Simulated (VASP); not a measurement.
**SiC20: single point with PBE+D3(BJ)**

System: SiC20, a slab with vacuum.

```
C Si
1.0
     4.93005    0.00000    0.00000
    -1.23251    7.07369    0.00000
     0.00000    0.00000   22.12935
C Si
20 1
Cartesian
  1.2325 3.8429 4.0000
  3.6975 3.8429 4.0000
  1.2325 0.6282 5.0176
  3.6975 0.6282 5.0176
  1.2325 4.2724 5.3568
  3.6975 4.2724 5.3568
  0.0000 0.8429 5.6960
  2.4650 0.8429 5.6960
  0.0000 4.4872 6.0352
  2.4650 4.4872 6.0352
  0.0000 1.3046 7.0794
  2.4650 1.3046 7.0794
  0.0000 4.3506 7.4535
  2.4650 4.3506 7.4535
  1.2325 1.6546 7.7024
  3.6975 1.6546 7.7024
  1.2325 3.9063 8.0329
  3.6975 3.9063 8.0329
  1.2325 2.6753 8.7294
  3.6975 2.6753 8.7294
  2.4650 2.6753 12.1294
```

```json
{
 "Program": "VASP 6.6.1",
 "Task": "single point",
 "Functional": "PBE",
 "Dispersion": "D3(BJ)",
 "Potentials or basis": "VASP PAW PBE potentials, release 64 (C, Si)",
 "Cutoff": "520 eV",
 "k mesh": "6 × 4 × 1",
 "Occupations": "gaussian, width 0.1 eV",
 "Spin": "no spin polarisation",
 "Dipole correction": "yes",
 "Further INCAR settings": "LREAL = Auto; ALGO = Normal; EDIFF = 1e-06; NBANDS = 58"
}
```

```yaml
Largest_force: 2.501 eV/Å
Band_gap_on_the_k_mesh: zero (bands 42 and 43 overlap by 0.07 eV)
Dispersion_energy_per_atom: -0.111 eV
```

Forces in eV/Å, atoms in the order of the input:
```
C   -0.001  0.341  1.401
C    0.007  0.340  1.401
C    0.055  0.537  1.746
C   -0.066  0.534  1.746
C    0.000  0.576 -2.433
C   -0.005  0.577 -2.434
C   -0.003 -0.818 -1.607
C   -0.002 -0.832 -1.519
C    0.002 -0.625  0.705
C    0.001 -0.590  0.702
C    0.003 -0.026 -0.036
C    0.003 -0.004 -0.031
C   -0.005 -0.080 -0.002
C   -0.006 -0.016 -0.004
C    0.061 -0.134  0.006
C   -0.061 -0.134  0.005
C    0.093  0.233  0.055
C   -0.090  0.232  0.055
C   -0.163 -0.044  0.524
C    0.171 -0.043  0.524
Si   0.004 -0.023 -0.803
```

Levels at points of the mesh, in eV from the Fermi level:
| k point | band 38 | band 39 | band 40 | band 41 | band 42 | band 43 | band 44 | band 45 | band 46 | band 47 |
| --- | --- | --- | --- | --- | --- | --- | --- | --- | --- | --- |
| (0.00, 0.00, 0.00) | -1.38 | -1.07 | -0.81 | -0.35 | -0.04 | 0.03 | 0.10 | 0.57 | 0.64 | 0.68 |
| (0.50, 0.00, 0.00) | -1.58 | -1.49 | -0.31 | -0.12 | -0.08 | 0.15 | 0.30 | 0.38 | 0.40 | 1.70 |
| (0.00, 0.50, 0.00) | -1.38 | -1.07 | -0.81 | -0.35 | -0.15 | -0.06 | 0.17 | 0.57 | 0.64 | 0.83 |
| (0.50, 0.50, 0.00) | -1.57 | -1.47 | -0.30 | -0.08 | -0.03 | 0.10 | 0.32 | 0.38 | 0.40 | 1.74 |

It took 16 min on 1 thread of Intel(R) Xeon(R) 6975P-C (Granite Rapids), with other jobs on the host, peak memory 0.91 GiB.
